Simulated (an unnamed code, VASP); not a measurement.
## Rb: VASP beside the unnamed code

```
Rb
1.0
    -2.68596    2.68596    2.68596
     2.68596   -2.68596    2.68596
     2.68596    2.68596   -2.68596
Rb
1
Direct
  0.00000 0.00000 0.00000
```

Alike in both runs: task single point; functional LDA; k mesh 8 × 8 × 8; occupations gaussian, width 0.1 eV; no spin polarisation.

|  | VASP | unnamed code |
| --- | --- | --- |
| version | VASP 6.6.1 | unnamed code |
| potentials or method | VASP PAW LDA potentials, release 64 (Rb_sv), cutoff 520 eV | plane waves (420 eV) with PAW, scalar-relativistic |
| valence electrons in the cell | 9 | 9 |

|  | VASP | unnamed code | unnamed code less VASP |
| --- | --- | --- | --- |
| pressure (GPa) | 0.0 | 0.0 | 0.00 |

LDA's correlation is that of Perdew and Zunger in VASP and of Perdew and Wang (1992) in the unnamed code.

How long it took:

- unnamed code: 0.64 s of wall time on 2 threads of an Arm Neoverse V2, started by `dft run input.yaml --threads 2 --pin off --max-ram 5120MiB --backend cpu --events-out ev --progress --plain --runs-dir out`.

Each time is that of a single run on a host shared with other jobs, which can slow it. A run may also have computed things that aren't shown. The unnamed code was a development build.
